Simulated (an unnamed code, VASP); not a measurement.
## MoSe in VASP and in the unnamed code

```
Mo Se
1.0
     0.00000    2.88783    2.88783
     2.88783    0.00000    2.88783
     2.88783    2.88783    0.00000
Mo Se
1 1
Direct
  0.00000 0.00000 0.00000
  0.25000 0.25000 0.25000
```

Alike in both runs: task single point; functional r2SCAN; k mesh 12 × 12 × 12; occupations gaussian, width 0.1 eV; collinear spin; Hubbard terms Mo d U = 4.38 eV.

```csv
,VASP,unnamed code
version,VASP 6.6.1,unnamed code
potentials or method,"VASP PAW PBE potentials, release 64 (Mo_sv, Se)","scalar-relativistic, plane waves, PAW"
plane-wave cutoff (eV),520,500
valence electrons in the cell,20,30
```

The unnamed code gave:

```
gap on the k mesh at the Fermi level (eV)                     : none
pressure (GPa)                                                : 18.9
net moment per atom (μB)                                      : 2.00
size of the moment on the site where the two differ most (μB) : 2.88
```

Problem. What did VASP give for the same quantities?

Solution. gap on the k mesh at the Fermi level (eV): none; pressure (GPa): 18.0; net moment per atom (μB): 2.00; size of the moment on the site where the two differ most (μB): 3.58.

VASP's potentials were made for PBE, not for r2SCAN. Site moments also hang on the region over which each program counts them. The programs project onto different local orbitals, so the same U acts differently, and such runs can settle in different states. A gap of «none» marks a metal or a gap that the smearing closes. VASP's potentials hold 20 valence electrons a cell and the unnamed code's 30, so a difference there can come from the potentials and not from the codes. The unnamed code's warnings: filled band counts differ across k points, stability check not made.

Cost of the runs:

- unnamed code: 61 s of wall time on 1 thread of an Arm Neoverse V1, started by `dft run input.yaml --threads 1 --pin off --max-ram 2560MiB --backend cpu --events-out ev --progress --plain --runs-dir out`.

Each run was timed once on a shared host, so it is rough. A time includes anything else that the run computed. The unnamed code was a development build.
